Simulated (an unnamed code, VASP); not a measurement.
**One calculation of B2Pt2Cl, two programs**

Contents of INCAR:

```
PREC = Accurate
ENCUT = 600
EDIFF = 1E-6
ISMEAR = 0
SIGMA = 0.1
LREAL = F
LASPH = T
NELM = 60
ALGO = Normal
ISIF = 3
LWAVE = F
LCHARG = F
GGA = PE
IBRION = 2
NSW = 90
EDIFFG = -0.04
```

KPOINTS

```
regular mesh
0
Gamma
  6 6 2
```

The input POSCAR:

```
B2Pt2Cl
1.0
    3.3020419600      0.0000000000      0.0000000000
    0.0000000000      3.3020419600      0.0000000000
    0.0000000000      0.0000000000      7.5697714400
B Pt Cl
2 2 1
Direct
    0.5000000000      0.0000000000      0.3790750500
    0.0000000000      0.5000000000      0.3790750500
    0.5000000000      0.0000000000      0.6185500900
    0.0000000000      0.5000000000      0.6185500900
    0.0000000000      0.0000000000      0.6781538000
```

Input for the unnamed code:

```yaml
crystal:
  lattice:
    - [3.30204196, 0.0, 0.0]
    - [0.0, 3.30204196, 0.0]
    - [0.0, 0.0, 7.56977144]
  atoms:
    - { symbol: B, position: [0.5, 0.0, 0.37907505] }
    - { symbol: B, position: [0.0, 0.5, 0.37907505] }
    - { symbol: Pt, position: [0.5, 0.0, 0.61855009] }
    - { symbol: Pt, position: [0.0, 0.5, 0.61855009] }
    - { symbol: Cl, position: [0.0, 0.0, 0.6781538] }
basis:
  ecutwfc: 420
kpoints:
  mp_grid: { grid: [6, 6, 2] }
hamiltonian:
  xc: pbe
scf:
  occupations: { method: gaussian, width: 0.1 }
  lower_state_search: "off"
output:
  forces: true
  stress: true
  eigenvalues: true
relax:
  adjacent_minimum: "off"
  f_tol: 0.04
  max_steps: 70
  cell: { stress_tol: 0.4 }
```

Alike in both runs: task relaxation of cell and atoms; functional PBE; k mesh 6 × 6 × 2; occupations gaussian, width 0.1 eV; no spin polarisation.

```csv
,VASP,unnamed code
version,VASP 6.6.1,unnamed code
potentials or method,"VASP PAW PBE potentials, release 64 (B, Pt, Cl), cutoff 600 eV","scalar-relativistic, plane waves, PAW"
valence electrons in the cell,33,49
```

The unnamed code gave:

```
gap on the k mesh at the Fermi level, each at its own relaxed structure (eV) : none
relaxed volume (Å³/atom)                                                     : 20.35
relaxed cell length with the largest relative difference (Å)                 : 7.244
```

**Question.** Which values does VASP return?

**Answer.** gap on the k mesh at the Fermi level, each at its own relaxed structure (eV): none; relaxed volume (Å³/atom): 24.51; relaxed cell length with the largest relative difference (Å): 8.726.

A gap of «none» marks a metal or a gap that the smearing closes. One of these differences is far larger than is usual between the two programs; its cause wasn't traced. VASP's potentials hold 33 valence electrons a cell and the unnamed code's 49, so a difference there can come from the potentials and not from the codes.

The k mesh is coarse, so the values compare programs but aren't converged. Spin-orbit coupling is off throughout. Noted on VASP's run: the volume moved by over 15 %.

Cost of the runs:

|  | unnamed code | VASP |
| --- | --- | --- |
| wall time | 88 s | not given |
| run on | 1 thread | 1 core |
| processor | Arm Neoverse V1 | Intel Xeon 6975P-C (Granite Rapids) |
| launch command | `dft run input.yaml --threads 1 --pin off --max-ram 2560MiB --backend cpu --events-out ev --progress --plain --runs-dir out` | `mpirun -np 1 vasp_std > vasp.out` |

Each time is that of a single run on a host shared with other jobs, which can slow it. The unnamed code's time covers its whole relaxation, of 16 steps. The unnamed code was a development build. These times show the scale of the cost.
